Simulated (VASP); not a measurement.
Here is a VASP 6.6.1 calculation.

File INCAR:

```
SYSTEM = Ag
PREC = Accurate
ENCUT = 500
EDIFF = 1E-6
ISMEAR = -1
SIGMA = 0.05
LREAL = .False.
LASPH = .True.
NELM = 120
ALGO = Normal
ISIF = 2
LWAVE = .False.
LCHARG = .True.
GGA = PS
LELF = .True.
LVHAR = .True.
NBANDS = 12
GGA_COMPAT = .False.
```

KPOINTS

```
Automatic mesh
0
Gamma
  15 15 15
  0 0 0
```

The input POSCAR:

```
Ag
1.0
    2.4318016630      0.0000000000      0.0000000000
    0.0000000000      2.4318016630      0.0000000000
    0.0000000000      0.0000000000      2.4318016630
Ag
1
Direct
    0.0000000000      0.0000000000      0.0000000000
```

Potentials or basis: VASP PAW PBE potentials, release 64 (Ag).

Run with:

```bash
$ cat potpaw_PBE.64/Ag/POTCAR > POTCAR
$ mpirun -np 1 vasp_std > vasp.out
```

Problem. Estimate the band gap on the k mesh.

Solution. Zero (an odd number of electrons rules out a gap without spin polarisation).

Problem. What does it give for the pressure?

Solution. 59.2 GPa.

Caveat: the cell stands under pressure; the PAW data sets were made with another functional, which shifts forces and pressure a little.

Run time: the PBEsol single point behind this took 9 s (wall time) on one MPI rank of Intel Xeon (Emerald Rapids). The host was shared with other jobs, which can slow a run.
